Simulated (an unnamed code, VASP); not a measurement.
## Two plane-wave programs on PbO2

```
CELL_PARAMETERS angstrom
4.99817 0.00000 0.00000
0.00000 4.99817 0.00000
0.00000 0.00000 3.41181
ATOMIC_POSITIONS crystal
Pb 0.00000 0.00000 0.00000
Pb 0.50000 0.50000 0.50000
O 0.30763 0.30763 0.00000
O 0.19237 0.80763 0.50000
O 0.80763 0.19237 0.50000
O 0.69237 0.69237 0.00000
```

Alike in both runs: functional PBEsol; k mesh 8 × 8 × 10; occupations gaussian, width 0.01 eV; no spin polarisation.

The unnamed code relaxed the structure, and its values are those at the end. VASP's run is a single point on that final structure, the one shown.

```csv
,VASP,unnamed code
version,VASP 6.6.1,unnamed code
potentials or method,"VASP PAW PBE potentials, release 64 (Pb_d, O)","scalar-relativistic, plane waves, PAW"
plane-wave cutoff (eV),520,420
valence electrons in the cell,52,52
```

|  | VASP | unnamed code | unnamed code less VASP |
| --- | --- | --- | --- |
| gap on the k mesh at the Fermi level (eV) | 0.05 | 0.05 | -0.001 |
| least direct gap on the mesh (eV) | 0.08 | 0.07 | -0.011 |
| pressure (GPa) | 0.2 | 0.0 | -0.20 |
| rms of the force components (eV/Å) | 0.004 | 0.000 | -0.0044 |

VASP's potentials were made for PBE, not for PBEsol, and the unnamed code warns of the same on its side.

Neither program's run includes spin-orbit coupling.

How long it took:

- unnamed code: 13 s of wall time on 4 threads of an Intel Xeon 6975P-C (Granite Rapids), started by `dft run input.yaml --threads 4 --pin off --max-ram 10240MiB --backend cpu --events-out ev --progress --plain --runs-dir out`.

Each time is that of a single run on a host shared with other jobs, which can slow it. The unnamed code's time covers its whole relaxation, of 7 steps. The unnamed code was a development build. These times show the scale of the cost.
